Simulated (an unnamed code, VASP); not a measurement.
One calculation of C, two programs

```
C
1.0
     2.51863    0.00000    0.00000
    -1.25931    2.18120    0.00000
     0.00000    0.00000    8.02287
C
8
Direct
  0.00000 0.00000 0.10024
  0.00000 0.00000 0.60024
  0.00000 0.00000 0.39976
  0.00000 0.00000 0.89976
  0.33333 0.66667 0.14987
  0.66667 0.33333 0.64987
  0.33333 0.66667 0.35013
  0.66667 0.33333 0.85013
```

Change from the starting cell: mode 21 frozen in at +0.060 Å, strain +e along z and -e/2 along x and y -0.0233.

Alike in both runs: task single point; functional LDA; k mesh 12 × 12 × 4; occupations gaussian, width 0.05 eV; no spin polarisation.

|  | VASP | unnamed code |
| --- | --- | --- |
| version | VASP 6.6.1 | unnamed code |
| potentials or method | VASP PAW LDA potentials, release 64 (C_h) | scalar-relativistic, plane waves, PAW |
| plane-wave cutoff (eV) | 1300 | 520 |
| valence electrons in the cell | 32 | 32 |

|  | VASP | unnamed code | unnamed code less VASP |
| --- | --- | --- | --- |
| gap on the k mesh at the Fermi level (eV) | 2.35 | 2.37 | +0.013 |
| least direct gap on the mesh (eV) | 3.23 | 3.22 | -0.006 |
| pressure (GPa) | 3.5 | 2.5 | -1.00 |
| traceless stress, the component that is largest in VASP (GPa) | 25.49 | 25.66 | +0.174 |
| rms of the force components (eV/Å) | 1.962 | 1.959 | -0.0021 |

The unnamed code warns that its potentials were made for another functional, while VASP's fit it. LDA's correlation is that of Perdew and Zunger in VASP and of Perdew and Wang (1992) in the unnamed code. Atom by atom the forces differ by 0.002 eV/Å (rms over components).

Run times:

- unnamed code: 4.3 s of wall time on 2 threads of an Arm Neoverse N1, started by `dft run input.yaml --threads 2 --pin off --max-ram 4096MiB --backend cpu --events-out ev --progress --plain --runs-dir out`.

Each run was timed once on a host shared with other jobs, which can slow it. A run may also have computed things that aren't shown. The unnamed code was a development build. These times show the scale of the cost.
